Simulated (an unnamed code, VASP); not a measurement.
## One calculation of Ti, two programs

```
Ti
1.0
     2.86704    0.00000    0.00000
    -1.43352    2.48293    0.00000
     0.00000    0.00000    4.51987
Ti
2
Direct
  0.33333 0.66667 0.25000
  0.66667 0.33333 0.75000
```

Alike in both runs: functional LDA; k mesh 9 × 9 × 4; occupations gaussian, width 0.1 eV; no spin polarisation.

The unnamed code relaxed the structure, and its values are those at the end. VASP's run is a single point on that final structure, the one shown.

|  | VASP | unnamed code |
| --- | --- | --- |
| version | VASP 6.6.1 | unnamed code |
| potentials or method | VASP PAW LDA potentials, release 64 (Ti_sv) | scalar-relativistic, plane waves, PAW |
| plane-wave cutoff (eV) | 520 | 420 |
| valence electrons in the cell | 24 | 24 |

VASP gave:

```
gap on the k mesh at the Fermi level (eV) : none
pressure (GPa)                            : 0.0
```

What did the unnamed code give for the same quantities?

gap on the k mesh at the Fermi level (eV): none; pressure (GPa): 0.1.

The unnamed code warns that its potentials were made for another functional, while VASP's fit it. LDA's correlation is that of Perdew and Zunger in VASP and of Perdew and Wang (1992) in the unnamed code. A gap of «none» marks a metal or a gap that the smearing closes.

Cost of the runs:

- unnamed code: 0.83 s of wall time on 4 threads of an AMD EPYC 9R45 (Zen 5), started by `dft run input.yaml --threads 4 --pin off --max-ram 10240MiB --backend cpu --events-out ev --progress --plain --runs-dir out`.

Each run was timed once on a shared host, so it is rough. The unnamed code's time covers its whole relaxation, of 5 steps. The unnamed code was a development build.
